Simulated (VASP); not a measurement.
Y2CdO4, 7 atoms in the cell. The typed cell holds 7 atoms: a = 6.489 Å, b = 6.489 Å, c = 6.655 Å, α = 143.49°, β = 143.49°, γ = 48.30°. 

| Item | Value |
| --- | --- |
| Program | VASP 6.6.1 |
| Task | single point |
| Functional | PBEsol |
| Potentials or basis | VASP PAW PBE potentials, release 64 (Y_sv, Cd, O) |
| Cutoff | 520 eV |
| k mesh | 6 × 6 × 6 |
| Occupations | fermi-dirac, width 0.05 eV |
| Spin | no spin polarisation |
| Dipole correction | no |
| Further INCAR settings | ALGO = Normal; EDIFF = 1e-06; NBANDS = 38 |

Potentials or basis: VASP PAW PBE potentials, release 64 (Y_sv, Cd, O).

Run with:

```sh
$ cat potpaw_PBE.64/Y_sv/POTCAR potpaw_PBE.64/Cd/POTCAR potpaw_PBE.64/O/POTCAR > POTCAR
$ mpirun -np 1 vasp_std > vasp.out
```

Hardware: 1 thread of Intel(R) Xeon(R) Platinum 8375C CPU @ 2.90GHz (Ice Lake), on a shared host.

Question: Estimate the wall time of this run.

Answer: Wall time 16 min on 1 thread of Intel(R) Xeon(R) Platinum 8375C CPU @ 2.90GHz (Ice Lake), with other jobs on the host, peak memory 0.61 GiB. Counts: scf iterations 15, k points 112.
